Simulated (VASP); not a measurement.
# Nb (Im-3m) in VASP: single point with LDA

Aim: the single point of Nb with LDA.

All numbers are computed with VASP 6.6.1; they aren't measurements. Logs are shortened: lines on timing, memory, paths and dates and some standing lists are left out, and cuts for length are marked.

**1. The cell of the first run**

It takes space group Im-3m (No. 229, cubic). The conventional cell has a = 3.247 Å, b = 3.247 Å, c = 3.247 Å, α = 90.00°, β = 90.00°, γ = 90.00°. Nb (site symmetry m-3m) has 14 Nb at 2.81 to 3.25 Å within 3.7 Å.

**2. Single point, LDA (17.12 Å³/atom)**

INCAR

```
ALGO = Normal ; EDIFF = 1E-6
ENCUT = 500 ; GGA_COMPAT = F
ISIF = 2 ; ISMEAR = 0
LASPH = T ; LCHARG = T
LELF = T ; LREAL = F
LVHAR = T ; LWAVE = F
NBANDS = 12 ; NELM = 120
PREC = Accurate ; SIGMA = 0.05
```

KPOINTS

```
k-points
0
Gamma
  18 18 18
```

POSCAR

```
Nb
1.0
   -1.6237278706      1.6237278706      1.6237278706
    1.6237278706     -1.6237278706      1.6237278706
    1.6237278706      1.6237278706     -1.6237278706
Nb
1
Direct
    0.0000000000      0.0000000000      0.0000000000
```

Potentials or basis: VASP PAW LDA potentials, release 64 (Nb_sv).

The run is started by

```sh
cat potpaw_LDA.64/Nb_sv/POTCAR > POTCAR
mpirun -np 1 vasp_std > vasp.out
```

OUTCAR:

```text
EDIFF = 1E-6
   ENCUT = 500
   ISIF = 2
   ISMEAR = 0
   LASPH = T
   LREAL = F
   NELM = 120
   PREC = Accurate

 ion  position               nearest neighbor table
   1  0.000  0.000  0.000-

  LATTYP: Found a body centered cubic cell.
 ALAT       =     3.2474557412

  Lattice vectors:

 A1 = (  -1.6237278706,   1.6237278706,   1.6237278706)
 A2 = (   1.6237278706,  -1.6237278706,   1.6237278706)
 A3 = (   1.6237278706,   1.6237278706,  -1.6237278706)

Analysis of symmetry for initial positions (statically):
=====================================================================
 Subroutine PRICEL returns:
 Original cell was already a primitive cell.

 Routine SETGRP: Setting up the symmetry group for a
 body centered cubic supercell.

 Subroutine GETGRP returns: Found 48 space group operations
 (whereof 48 operations were pure point group operations)
 out of a pool of 48 trial point group operations.

The static configuration has the point symmetry O_h .

Analysis of symmetry for dynamics (positions and initial velocities):
=====================================================================
 Subroutine PRICEL returns:
 Original cell was already a primitive cell.

 Routine SETGRP: Setting up the symmetry group for a
 body centered cubic supercell.

 Subroutine GETGRP returns: Found 48 space group operations
 (whereof 48 operations were pure point group operations)
 out of a pool of 48 trial point group operations.

The dynamic configuration has the point symmetry O_h .

 Subroutine INISYM returns: Found 48 space group operations
 (whereof 48 operations are pure point group operations),
 and found     1 'primitive' translations

----------------------------------------------------------------------------------------

                                     Primitive cell

  volume of cell :      17.1238

  direct lattice vectors                    reciprocal lattice vectors
    -1.623727871  1.623727871  1.623727871     0.000000000  0.307933373  0.307933373
     1.623727871 -1.623727871  1.623727871     0.307933373  0.000000000  0.307933373
     1.623727871  1.623727871 -1.623727871     0.307933373  0.307933373  0.000000000

  length of vectors
     2.812379170  2.812379170  2.812379170     0.435483552  0.435483552  0.435483552

  position of ions in fractional coordinates (direct lattice)
     0.000000000  0.000000000  0.000000000

  ion indices of the primitive-cell ions
   primitive index   ion index
                 1           1

----------------------------------------------------------------------------------------

 KPOINTS: k-points

Automatic generation of k-mesh.
 Grid dimensions read from file:
 generate k-points for:   18   18   18

 Generating k-lattice:

  Cartesian coordinates                     Fractional coordinates (reciprocal lattice)
     0.000000000  0.017107410  0.017107410     0.055555556  0.000000000  0.000000000
     0.017107410  0.000000000  0.017107410     0.000000000  0.055555556  0.000000000
     0.017107410  0.017107410  0.000000000     0.000000000  0.000000000  0.055555556

  Length of vectors
     0.024193531  0.024193531  0.024193531

  Shift w.r.t. Gamma in fractional coordinates (k-lattice)
     0.000000000  0.000000000  0.000000000

 Subroutine IBZKPT returns following result:
 ===========================================

 Found    195 irreducible k-points:

 Following reciprocal coordinates:
            Coordinates               Weight
  0.000000  0.000000  0.000000      1.000000
  0.055556  0.000000  0.000000     12.000000
  0.111111  0.000000  0.000000     12.000000
  0.166667  0.000000  0.000000     12.000000
  0.222222  0.000000  0.000000     12.000000
  0.277778  0.000000  0.000000     12.000000
[... 16 lines left out ...]
  0.333333  0.111111  0.000000     48.000000
  0.388889  0.111111  0.000000     48.000000
 [... further k-points ...]
   k-points           NKPTS =    195   k-points in BZ     NKDIM =    195   number of bands    NBANDS=     12
   number of dos      NEDOS =    301   number of ions     NIONS =      1
   total plane-waves  NPLWV =  13824
   dimension x,y,z NGX =    24 NGY =   24 NGZ =   24
   dimension x,y,z NGXF=    48 NGYF=   48 NGZF=   48
   ions per type =               1
   NGX,Y,Z   is equivalent  to a cutoff of  14.19, 14.19, 14.19 a.u.
   NGXF,Y,Z  is equivalent  to a cutoff of  28.37, 28.37, 28.37 a.u.
 SYSTEM =  unknown system
   PREC   = accura    normal or accurate (medium, high low for compatibility)
   ISTART =      0    job   : 0-new  1-cont  2-samecut
   ICHARG =      2    charge: 1-file 2-atom 10-const
   ISPIN  =      1    spin polarized calculation?
   LNONCOLLINEAR =      F non collinear calculations
   LSORBIT =      F    spin-orbit coupling
   LASPH  =      T    aspherical Exc in radial PAW
   ENCUT  =  500.0 eV  36.75 Ry    6.06 a.u.   5.13  5.13  5.13*2*pi/ulx,y,z
   NELM   =    120;   NELMIN=  2; NELMDL= -5     # of ELM steps
   EDIFF  = 0.1E-05   stopping-criterion for ELM
   LREAL  =      F    real-space projection
   EDIFFG = 0.1E-04   stopping-criterion for IOM
   NSW    =      0    number of steps for IOM
   IBRION =     -1    ionic relax: 0-MD 1-quasi-New 2-CG
   NFREE  =      0    steps in history (QN), initial steepest desc. (CG)
   ISIF   =      2    stress and relaxation
   ISYM   =      2    0-nonsym 1-usesym 2-fastsym
   POTIM  = 0.5000    time-step for ionic-motion
   TEBEG  =    0.0;   TEEND  =   0.0 temperature during run
   PSTRESS=    0.0 pullay stress
   NELECT =      13.0000    total number of electrons
   NUPDOWN=      -1.0000    fix difference up-down
   EMIN   =  10.00;   EMAX   =-10.00  energy-range for DOS
   EFERMI =   0.00;   METHOD = LEGACY
   ISMEAR =     0;   SIGMA  =   0.05  broadening in eV -4-tet -1-fermi 0-gaus
   EFERMI_NEDOS =   21; number of points for ismear=-14 and -15
   IALGO  =     38    algorithm
   IMIX   =      4    mixing-type and parameters
     AMIX     =   0.40;   BMIX     =  1.00
     AMIX_MAG =   1.60;   BMIX_MAG =  1.00
  volume/ion in A,a.u.               =      17.12       115.56
  Fermi-wavevector in a.u.,A,eV,Ry     =   1.493445  2.822203 30.346154  2.230379
  Thomas-Fermi vector in A             =   2.605845
   LORBIT       =      0    0 simple, 1 ext, 2 COOP (PROOUT), +10 PAW based schemes
   GGA     = CA    functional components
   LHFCALC =     F    Hartree Fock is set to
   AEXX    =    0.0000 exact exchange contribution
   IVDW    =     0    specifies the selected vdW correction
   LEPSILON=     F    determine dielectric tensor
   LRPA    =     F    only Hartree local field effects (RPA)
 non-spin polarized calculation
 Gauss-broadening in eV      SIGMA  =   0.05
  energy-cutoff  :      500.00
  volume of cell :       17.12
 maximum number of plane-waves:       466
 NGX is ok and might be reduce to    24

 number of electron      13.0000001 magnetization

 Free energy of the ion-electron system (eV)
  ---------------------------------------------------
  ext. energy  EPLUGINS =         0.00000000
  ---------------------------------------------------
  free energy    TOTEN  =       -11.25580226 eV

  energy without entropy =      -11.25422943  energy(sigma->0) =      -11.25501584

 E-fermi :  11.7158     XC(G=0): -12.9772

 val. band max:       11.7139625834   @ k =   0.1111   0.0000   0.0000
 cond. band min:      11.7355721447   @ k =  -0.2778   0.2778   0.1667
 fundamental gap:      0.0216095613
 Fermi energy:        11.7157771370

 k-point     1 :       0.0000    0.0000    0.0000
  band No.  band energies     occupation
      1     -42.2986      2.00000
      2     -17.6278      2.00000
      3     -17.6278      2.00000
      4     -17.6278      2.00000
      5       5.7072      2.00000
      6      12.0350      0.00000
      7      12.0350      0.00000
      8      12.0350      0.00000
      9      15.1095      0.00000
     10      15.1095      0.00000
     11      26.0890      0.00000
     12      26.0890      0.00000

 k-point     2 :       0.0556    0.0000    0.0000
  band No.  band energies     occupation
      1     -42.2896      2.00000
      2     -17.6807      2.00000
      3     -17.6436      2.00000
      4     -17.6283      2.00000
      5       5.8437      2.00000
      6      11.9495      0.00000
      7      12.0160      0.00000
      8      12.1661      0.00000
      9      14.9729      0.00000
     10      15.1089      0.00000
     11      26.2058      0.00000
     12      26.3242      0.00000

 k-point     3 :       0.1111    0.0000    0.0000
  band No.  band energies     occupation
      1     -42.2636      2.00000
      2     -17.8313      2.00000
      3     -17.6890      2.00000
      4     -17.6298      2.00000
      5       6.2331      2.00000
      6      11.7140      1.04093
      7      11.9353      0.00000
      8      12.5546      0.00000
      9      14.6839      0.00000
     10      15.1145      0.00000
     11      26.4988      0.00000
     12      27.0065      0.00000
[... 286 lines left out ...]
 k-point    23 :       0.3333    0.1111    0.0000
  band No.  band energies     occupation
      1     -42.0167      2.00000
      2     -19.0272      2.00000
      3     -18.1265      2.00000
      4     -17.7122      2.00000
      5       8.3077      2.00000
      6      10.1575      2.00000
      7      12.3838      0.00000
      8      14.8930      0.00000
      9      15.9714      0.00000
     10      18.0050      0.00000
     11      24.6915      0.00000
     12      25.7041      0.00000

 k-point    24 :       0.3889    0.1111    0.0000
  band No.  band energies     occupation
      1     -41.9909      2.00000
      2     -19.1378      2.00000
      3     -18.1788      2.00000
      4     -17.7149      2.00000
      5       8.1870      2.00000
      6      10.0290      2.00000
      7      13.0141      0.00000
      8      15.0185      0.00000
      9      16.1963      0.00000
     10      18.9051      0.00000
     11      24.1641      0.00000
     12      24.7498      0.00000

 [... further k-points ...]

------------------------ aborting loop because EDIFF is reached ----------------------------------------

  FORCE on cell =-STRESS in cart. coord.  units (eV):
  Direction    XX          YY          ZZ          XY          YZ          ZX
  --------------------------------------------------------------------------------------
  -------------------------------------------------------------------------------------
  Total       -0.0195883     -0.0195883     -0.0195883     -0.0000000      0.0000000     -0.0000000
  in kB       -1.8327713     -1.8327713     -1.8327713     -0.0000000      0.0000000     -0.0000000
  external PRESSURE =      -1.8327713 kB  Pullay stress =       0.0000000 kB

 VOLUME and BASIS-vectors are now :
 -----------------------------------------------------------------------------
  energy-cutoff  :      500.00
  volume of cell :       17.12
      direct lattice vectors                 reciprocal lattice vectors
    -1.623727871  1.623727871  1.623727871     0.000000000  0.307933373  0.307933373
     1.623727871 -1.623727871  1.623727871     0.307933373  0.000000000  0.307933373
     1.623727871  1.623727871 -1.623727871     0.307933373  0.307933373  0.000000000

 POSITION                                       TOTAL-FORCE (eV/Angst)
 -----------------------------------------------------------------------------------
      0.00000      0.00000      0.00000         0.000000      0.000000      0.000000
 -----------------------------------------------------------------------------------
    total drift:                                0.000000      0.000000      0.000000

  FREE ENERGIE OF THE ION-ELECTRON SYSTEM (eV)
  ---------------------------------------------------
  free  energy   TOTEN  =       -11.2558022560 eV

  energy  without entropy=      -11.2542294261  energy(sigma->0) =      -11.25501584
```

It took 24 s on 1 thread of Intel Xeon (Emerald Rapids), shared host; peak memory 0.16 GiB.

Results:

- Free energy: -11.2558 eV
- Pressure: -0.2 GPa
- Band gap on the k mesh: zero (an odd number of electrons rules out a gap without spin polarisation)

The gap in the log of VASP goes by the Fermi energy; the results here count the filled bands.